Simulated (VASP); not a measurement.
## PtSe2: single point with revPBE

The system is PtSe2.

```
Pt Se
1.0
     3.76110    0.00000    0.00000
    -1.88055    3.25721    0.00000
     0.00000    0.00000    6.18402
Pt Se
1 2
Direct
  0.00000 0.00000 0.00000
  0.33333 0.66667 0.21112
  0.66667 0.33333 0.78888
```

```yaml
Program: VASP 6.6.1
Task: single point
Functional: revPBE
Potentials_or_basis: VASP PAW PBE potentials, release 64 (Pt, Se)
Cutoff: 500 eV
k_mesh: 8 × 8 × 6
Occupations: gaussian, width 0.05 eV
Spin: no spin polarisation
Dipole_correction: no
Further_INCAR_settings: ALGO = Normal; EDIFF = 1e-06; NBANDS = 18
```

* Pressure: 1.0 GPa
* Largest force: 0.024 eV/Å
* Band gap on the k mesh: 0.70 eV (least direct gap 0.97 eV)

Forces in eV/Å, atoms in the order of the input:
```
Pt   0.000  0.000  0.000
Se   0.000  0.000  0.024
Se   0.000  0.000 -0.024
```

Stress tensor (GPa, compression positive):
```
1.01 0.00 0.00
0.00 1.01 0.00
0.00 0.00 1.12
```

Levels at points of the mesh, in eV from the valence-band top:
| k point | band 9 | band 10 | band 11 | band 12 | band 13 | band 14 |
| --- | --- | --- | --- | --- | --- | --- |
| (0.00, 0.00, 0.00) | -0.41 | -0.41 | -0.12 | 2.44 | 2.44 | 4.28 |
| (0.50, 0.00, 0.00) | -2.27 | -2.26 | -2.09 | 1.74 | 2.40 | 4.68 |
| (0.00, 0.00, 0.50) | -1.38 | -0.46 | -0.46 | 2.57 | 2.57 | 5.23 |
| (0.50, 0.00, 0.50) | -2.35 | -2.16 | -1.38 | 2.02 | 2.14 | 4.37 |

Wall time 38 s on 1 thread of Intel Xeon 8481C, on a shared host, peak memory 0.22 GiB.

Caveat: the PAW data sets were made with another functional, which shifts forces and pressure a little; spin-orbit coupling is left out, which moves the levels of the heavy elements; this functional lacks dispersion, which binds layers or chains, so the pressure and a relaxed spacing across them are unreliable. A k mesh can miss the band edges.
